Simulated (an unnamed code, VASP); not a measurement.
# BeZn3Se4 in VASP and in the unnamed code

```
Be Zn Se
1.0
    -2.73822    2.73822    5.47644
     2.73822   -2.73822    5.47644
     2.73822    2.73822   -5.47644
Be Zn Se
1 3 4
Direct
  0.00000 0.00000 0.00000
  0.75000 0.25000 0.50000
  0.50000 0.50000 0.00000
  0.25000 0.75000 0.50000
  0.87500 0.37500 0.00000
  0.62500 0.62500 0.50000
  0.37500 0.87500 0.00000
  0.12500 0.12500 0.50000
```

Alike in both runs: task single point; functional PBE; k mesh 4 × 4 × 4; occupations gaussian, width 0.1 eV; no spin polarisation.

|  | VASP | unnamed code |
| --- | --- | --- |
| version | VASP 6.6.1 | unnamed code |
| potentials or method | VASP PAW PBE potentials, release 64 (Be, Zn, Se) | scalar-relativistic, plane waves, PAW |
| plane-wave cutoff (eV) | 520 | 420 |
| valence electrons in the cell | 62 | 102 |

|  | VASP | unnamed code | unnamed code less VASP |
| --- | --- | --- | --- |
| gap on the k mesh at the Fermi level (eV) | 2.05 | 2.04 | -0.006 |
| least direct gap on the mesh (eV) | 2.05 | 2.04 | -0.006 |
| pressure (GPa) | 5.9 | 5.6 | -0.29 |
| rms of the force components (eV/Å) | 0.623 | 0.615 | -0.0080 |

Atom by atom the forces differ by 0.008 eV/Å (rms over components). VASP's potentials hold 62 valence electrons a cell and the unnamed code's 102, so a difference there can come from the potentials and not from the codes.

Time and hardware:

|  | VASP | unnamed code |
| --- | --- | --- |
| wall time | not given | 15 s |
| run on | 1 core | 1 thread |
| processor | Intel Xeon Platinum 8488C (Sapphire Rapids) | AMD EPYC (Zen 3) |
| launch command | `mpirun -np 1 vasp_std > vasp.out` | `dft run input.yaml --threads 1 --pin off --max-ram 2560MiB --backend cpu --events-out ev --progress --plain --runs-dir out` |

Each time is that of a single run on a host shared with other jobs, which can slow it. A run may also have computed things that aren't shown. The unnamed code was a development build.
